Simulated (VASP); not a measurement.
Wanted: the native input for a VASP 6.6.1 run.

```yaml
Task: single point
Functional: PBE
Potentials_or_basis: VASP PAW PBE potentials, release 64 (Ta_pv, Si)
Cutoff: 500 eV
k_mesh: 3 × 3 × 4
Occupations: gaussian, width 0.2 eV
Spin: no spin polarisation
Dipole_correction: no
Further_INCAR_settings: ALGO = Normal; EDIFF = 1e-06; NBANDS = 38
```

The structure of Ta5Si lies in POSCAR:

```
Ta5Si
1.0
    6.8769368561      0.0000000000      0.0000000000
    0.0000000000      6.8769368561      0.0000000000
    0.0000000000      0.0000000000      3.0243425675
Ta Si
5 1
Direct
    0.8195053423      0.5000000000      0.5000000000
    0.1804946577      0.5000000000      0.5000000000
    0.5000000000      0.8195053423      0.5000000000
    0.5000000000      0.1804946577      0.5000000000
    0.5000000000      0.5000000000      0.0000000000
    0.0000000000      0.0000000000      0.0000000000
```

The cell was generated, and may not be a known phase.

These files were run (other wordings do the same):

INCAR

```
SYSTEM = Ta5Si
PREC = Accurate ; ENCUT = 500
EDIFF = 1E-6 ; ISMEAR = 0
SIGMA = 0.2 ; LREAL = .FALSE.
LASPH = .TRUE. ; NELM = 120
ALGO = Normal ; ISIF = 2
LWAVE = .FALSE. ; LCHARG = .FALSE.
GGA = PE ; NBANDS = 38
GGA_COMPAT = .FALSE.
```

KPOINTS

```
Automatic mesh
0
G
  3 3 4
  0 0 0
```

Potentials or basis: VASP PAW PBE potentials, release 64 (Ta_pv, Si).

Launch:

```sh
$ cat potpaw_PBE.64/Ta_pv/POTCAR potpaw_PBE.64/Si/POTCAR > POTCAR
$ mpirun -np 1 vasp_std > vasp.out
```

Results of the run:

The pressure is 0.3 GPa and the largest force is 0.031 eV/Å. The band gap on the k mesh is zero (an odd number of electrons rules out a gap without spin polarisation).

Caveat: the k points lie up to 0.52 Å⁻¹ apart, too coarse for converged energies and pressures of a metal; spin-orbit coupling is left out, which moves the levels of the heavy elements.

Wall time 2 min on 1 thread of Intel Xeon 8481C, with other jobs on the host, peak memory 0.24 GiB.
